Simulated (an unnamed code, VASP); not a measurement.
CaF2 in VASP and in the unnamed code

```
CELL_PARAMETERS angstrom
3.74957 0.00000 0.00000
0.00000 3.74957 0.00000
0.00000 0.00000 3.02289
ATOMIC_POSITIONS crystal
Ca 0.00000 0.00000 0.50000
F 0.00000 0.50000 0.00000
F 0.50000 0.00000 0.00000
```

Alike in both runs: task single point; functional PBE; k mesh 1 × 1 × 2; occupations gaussian, width 0.1 eV; no spin polarisation.

|  | VASP | unnamed code |
| --- | --- | --- |
| version | VASP 6.6.1 | unnamed code |
| potentials or method | VASP PAW PBE potentials, release 64 (Ca_sv, F) | scalar-relativistic, plane waves, PAW (harder set) |
| plane-wave cutoff (eV) | 600 | 1050 |
| valence electrons in the cell | 24 | 24 |

The unnamed code gave:

```
gap on the k mesh at the Fermi level (eV)                     : 5.44
least direct gap on the mesh (eV)                             : 5.50
pressure (GPa)                                                : 1.7
traceless stress, the component that is largest in VASP (GPa) : -11.89
```

Task: Which values does VASP return?

Result: gap on the k mesh at the Fermi level (eV): 5.43; least direct gap on the mesh (eV): 5.48; pressure (GPa): 1.8; traceless stress, the component that is largest in VASP (GPa): -11.82.

The k mesh is coarse, so the values compare programs but aren't converged.

Time and hardware:

- unnamed code: 2 s of wall time on 1 thread (processor not recorded), started by `dft run input.yaml --threads 1 --pin off --max-ram 1331MiB --backend cpu --events-out ev --progress --plain --runs-dir out`.

Each time is that of a single run on a shared host, so it is rough. A run may also have computed things that aren't shown. The unnamed code was a development build. These times show the scale of the cost.
